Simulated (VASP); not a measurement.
# ScAg3 (Pm-3m) in VASP: notebook

Runs on ScAg3. Level: LDA. Tasks: single point, relaxation of cell and atoms.

Program: VASP 6.6.1. These are calculated values, not measurements. Logs are shortened: lines on timing, memory, paths and dates and some standing lists are left out, and cuts for length are marked.

### Step 1. The cell of the first run

Symmetry: Pm-3m, No. 221, cubic system. The conventional cell has a = 4.103 Å, b = 4.103 Å, c = 4.103 Å, α = 90.00°, β = 90.00°, γ = 90.00°. Sc (site symmetry m-3m) has 12 Ag at 2.90 Å within 3.8 Å. Ag (site symmetry 4/mmm) has 4 Sc at 2.90 Å and 8 Ag at 2.90 Å within 3.8 Å.

### Step 2. Single point, LDA

INCAR reads:

```
SYSTEM = ScAg3
PREC = Accurate ; ENCUT = 500
EDIFF = 1E-6 ; ISMEAR = 1
SIGMA = 0.05 ; LREAL = .False.
LASPH = .True. ; NELM = 120
ALGO = Normal ; ISIF = 2
LWAVE = .False. ; LCHARG = .False.
NBANDS = 30 ; GGA_COMPAT = .False.
```

KPOINTS reads:

```
regular mesh
0
Gamma
  5 5 5
  0 0 0
```

POSCAR reads:

```
ScAg3
1.0
    4.1027250049      0.0000000000      0.0000000000
    0.0000000000      4.1027250049      0.0000000000
    0.0000000000      0.0000000000      4.1027250049
Sc Ag
1 3
Direct
    0.0000000000      0.0000000000      0.0000000000
    0.0000000000      0.5000000000      0.5000000000
    0.5000000000      0.0000000000      0.5000000000
    0.5000000000      0.5000000000      0.0000000000
```

Potentials or basis: VASP PAW LDA potentials, release 64 (Sc_sv, Ag).

Run with:

```bash
$ cat potpaw_LDA.64/Sc_sv/POTCAR potpaw_LDA.64/Ag/POTCAR > POTCAR
$ mpirun -np 1 vasp_std > vasp.out
```

OUTCAR:

```text
SYSTEM = ScAg3
   PREC = Accurate
   ENCUT = 500
   EDIFF = 1E-6
   ISMEAR = 1
   LREAL = .False.
   LASPH = .True.
   NELM = 120
   ISIF = 2

 ion  position               nearest neighbor table
   1  0.000  0.000  0.000-   2 2.90   3 2.90   4 2.90   2 2.90   3 2.90   2 2.90   4 2.90   2 2.90
                             3 2.90   4 2.90   3 2.90   4 2.90
   2  0.000  0.500  0.500-   1 2.90   3 2.90   4 2.90   1 2.90   4 2.90   1 2.90   3 2.90   1 2.90
                             3 2.90   4 2.90   4 2.90   3 2.90
   3  0.500  0.000  0.500-   1 2.90   2 2.90   4 2.90   1 2.90   4 2.90   2 2.90   4 2.90   4 2.90
                             1 2.90   2 2.90   1 2.90   2 2.90
   4  0.500  0.500  0.000-   1 2.90   2 2.90   3 2.90   2 2.90   3 2.90   1 2.90   3 2.90   3 2.90
                             1 2.90   2 2.90   2 2.90   1 2.90

  LATTYP: Found a simple cubic cell.
 ALAT       =     4.1027250049

  Lattice vectors:

 A1 = (   4.1027250049,   0.0000000000,   0.0000000000)
 A2 = (   0.0000000000,   4.1027250049,   0.0000000000)
 A3 = (   0.0000000000,   0.0000000000,   4.1027250049)

Analysis of symmetry for initial positions (statically):
=====================================================================
 Subroutine PRICEL returns:
 Original cell was already a primitive cell.

 Routine SETGRP: Setting up the symmetry group for a
 simple cubic supercell.

 Subroutine GETGRP returns: Found 48 space group operations
 (whereof 48 operations were pure point group operations)
 out of a pool of 48 trial point group operations.

The static configuration has the point symmetry O_h .

Analysis of symmetry for dynamics (positions and initial velocities):
=====================================================================
 Subroutine PRICEL returns:
 Original cell was already a primitive cell.

 Routine SETGRP: Setting up the symmetry group for a
 simple cubic supercell.

 Subroutine GETGRP returns: Found 48 space group operations
 (whereof 48 operations were pure point group operations)
 out of a pool of 48 trial point group operations.

The dynamic configuration has the point symmetry O_h .

 Subroutine INISYM returns: Found 48 space group operations
 (whereof 48 operations are pure point group operations),
 and found     1 'primitive' translations

----------------------------------------------------------------------------------------

                                     Primitive cell

  volume of cell :      69.0585
[... 78 lines left out ...]
   EDIFF  = 0.1E-05   stopping-criterion for ELM
   LREAL  =      F    real-space projection
   EDIFFG = 0.1E-04   stopping-criterion for IOM
   NSW    =      0    number of steps for IOM
   IBRION =     -1    ionic relax: 0-MD 1-quasi-New 2-CG
   NFREE  =      0    steps in history (QN), initial steepest desc. (CG)
   ISIF   =      2    stress and relaxation
   ISYM   =      2    0-nonsym 1-usesym 2-fastsym
   POTIM  = 0.5000    time-step for ionic-motion
   TEBEG  =    0.0;   TEEND  =   0.0 temperature during run
   PSTRESS=    0.0 pullay stress
   NELECT =      44.0000    total number of electrons
   NUPDOWN=      -1.0000    fix difference up-down
   EMIN   =  10.00;   EMAX   =-10.00  energy-range for DOS
   EFERMI =   0.00;   METHOD = LEGACY
   ISMEAR =     1;   SIGMA  =   0.05  broadening in eV -4-tet -1-fermi 0-gaus
   EFERMI_NEDOS =   21; number of points for ismear=-14 and -15
   IALGO  =     38    algorithm
   IMIX   =      4    mixing-type and parameters
     AMIX     =   0.40;   BMIX     =  1.00
     AMIX_MAG =   1.60;   BMIX_MAG =  1.00
  volume/ion in A,a.u.               =      17.26       116.51
  Fermi-wavevector in a.u.,A,eV,Ry     =   1.408705  2.662066 27.000069  1.984449
  Thomas-Fermi vector in A             =   2.530835
   LORBIT       =      0    0 simple, 1 ext, 2 COOP (PROOUT), +10 PAW based schemes
   GGA     = CA    functional components
   LHFCALC =     F    Hartree Fock is set to
   AEXX    =    0.0000 exact exchange contribution
   IVDW    =     0    specifies the selected vdW correction
   LEPSILON=     F    determine dielectric tensor
   LRPA    =     F    only Hartree local field effects (RPA)
 non-spin polarized calculation
 Methfessel and Paxton  Order N= 1 SIGMA  =   0.05
  energy-cutoff  :      500.00
  volume of cell :       69.06
 maximum number of plane-waves:      1767
 NGX is ok and might be reduce to    30

 number of electron      44.0000015 magnetization

 Free energy of the ion-electron system (eV)
  ---------------------------------------------------
  ext. energy  EPLUGINS =         0.00000000
  ---------------------------------------------------
  free energy    TOTEN  =       -18.44632904 eV

  energy without entropy =      -18.44229445  energy(sigma->0) =      -18.44498418

 E-fermi :   7.9211     XC(G=0): -12.3351

 val. band max:        7.9122875823   @ k =   0.4000   0.2000   0.0000
 cond. band min:       8.0853004828   @ k =   0.4000   0.2000   0.2000
 fundamental gap:      0.1730129006
 Fermi energy:         7.9210577000

 k-point     1 :       0.0000    0.0000    0.0000
  band No.  band energies     occupation
      1     -41.6702      2.00000
      2     -20.6336      2.00000
      3     -20.6336      2.00000
      4     -20.6336      2.00000
      5       0.1632      2.00000
      6       1.2837      2.00000
[... 319 lines left out ...]
     29      13.3444      0.00000
     30      13.3444      0.00000

------------------------ aborting loop because EDIFF is reached ----------------------------------------

  FORCE on cell =-STRESS in cart. coord.  units (eV):
  Direction    XX          YY          ZZ          XY          YZ          ZX
  --------------------------------------------------------------------------------------
  -------------------------------------------------------------------------------------
  Total        0.1188830      0.1188830      0.1188830      0.0000000      0.0000000     -0.0000000
  in kB        2.7581198      2.7581198      2.7581198      0.0000000      0.0000000     -0.0000000
  external PRESSURE =       2.7581198 kB  Pullay stress =       0.0000000 kB

 VOLUME and BASIS-vectors are now :
 -----------------------------------------------------------------------------
  energy-cutoff  :      500.00
  volume of cell :       69.06
      direct lattice vectors                 reciprocal lattice vectors
     4.102725005  0.000000000  0.000000000     0.243740441  0.000000000  0.000000000
     0.000000000  4.102725005  0.000000000     0.000000000  0.243740441  0.000000000
     0.000000000  0.000000000  4.102725005     0.000000000  0.000000000  0.243740441

 POSITION                                       TOTAL-FORCE (eV/Angst)
 -----------------------------------------------------------------------------------
      0.00000      0.00000      0.00000         0.000000      0.000000      0.000000
      0.00000      2.05136      2.05136         0.000000      0.000000      0.000000
      2.05136      0.00000      2.05136         0.000000      0.000000      0.000000
      2.05136      2.05136      0.00000         0.000000      0.000000      0.000000
 -----------------------------------------------------------------------------------
    total drift:                                0.000000      0.000000     -0.000000

  FREE ENERGIE OF THE ION-ELECTRON SYSTEM (eV)
  ---------------------------------------------------
  free  energy   TOTEN  =       -18.4463290428 eV

  energy  without entropy=      -18.4422944486  energy(sigma->0) =      -18.44498418
```

stdout:

```text
POSCAR found type information on POSCAR ScAg
 POSCAR found :  2 types and       4 ions
 scaLAPACK will be used
 LDA part: xc-table for (Slater(with rela. corr.)+CA(PZ))
 , standard interpolation
 POSCAR, INCAR and KPOINTS ok, starting setup
 FFT: planning ... GRIDC
 FFT: planning ... GRID_SOFT
 FFT: planning ... GRID
 WAVECAR not read
 entering main loop
```

It took 21 s on 1 thread of Intel Xeon (Emerald Rapids), shared host; peak memory 0.15 GiB.

Results:

| Item | Value |
| --- | --- |
| Free energy | -18.4463 eV |
| Pressure | 0.3 GPa |
| Band gap on the k mesh | zero (bands 22 and 23 overlap by 1.41 eV) |

### Step 3. Relaxation of cell and atoms, LDA

INCAR reads:

```
PREC = Accurate ; ENCUT = 500
EDIFF = 1E-7 ; ISMEAR = 1
SIGMA = 0.05 ; LREAL = False
LASPH = True ; NELM = 120
ALGO = Normal ; ISIF = 3
LWAVE = False ; LCHARG = False
IBRION = 2 ; NSW = 80
EDIFFG = -0.03 ; GGA_COMPAT = False
NELMIN = 4
```

KPOINTS reads:

```
Automatic mesh
0
Gamma
  5 5 5
```

POSCAR is that of step 2.

Potentials or basis: VASP PAW LDA potentials, release 64 (Sc_sv, Ag).

Run with:

```bash
$ cat potpaw_LDA.64/Sc_sv/POTCAR potpaw_LDA.64/Ag/POTCAR > POTCAR
$ mpirun -np 1 vasp_std > vasp.out
```

Wall time 28 s (1 thread of Intel Xeon 8481C, shared host); peak memory 0.16 GiB.

The run converged. Its results:

| Property | Result |
| --- | --- |
| Free energy | -18.4464 eV |
| Relaxed volume | 17.34 Å³/atom |
| Relaxed cell | a = 4.109 Å, b = 4.109 Å, c = 4.109 Å, α = 90.00°, β = 90.00°, γ = 90.00° |
| Space group after relaxing (to 0.1 Å) | Pm-3m (No. 221) |
| Energy gained by relaxing | 0.0 meV/atom |
| Ionic steps | 2 |
| Pressure after relaxing | -0.2 GPa |
| Band gap on the k mesh | zero (bands 22 and 23 overlap by 1.40 eV) |

Final structure:
```
Sc Ag
1.0
     4.10866    0.00000    0.00000
     0.00000    4.10866    0.00000
     0.00000    0.00000    4.10866
Sc Ag
1 3
Direct
  0.00000 0.00000 0.00000
  0.00000 0.50000 0.50000
  0.50000 0.00000 0.50000
  0.50000 0.50000 0.00000
```

Levels at points of the mesh, in eV from the Fermi level:
| k point | band 19 | band 20 | band 21 | band 22 | band 23 | band 24 | band 25 | band 26 |
| --- | --- | --- | --- | --- | --- | --- | --- | --- |
| (0.00, 0.00, 0.00) | -3.20 | -3.20 | 1.03 | 1.03 | 1.54 | 1.54 | 1.54 | 2.31 |

The gap in the log of VASP goes by the Fermi energy; the results here count the filled bands.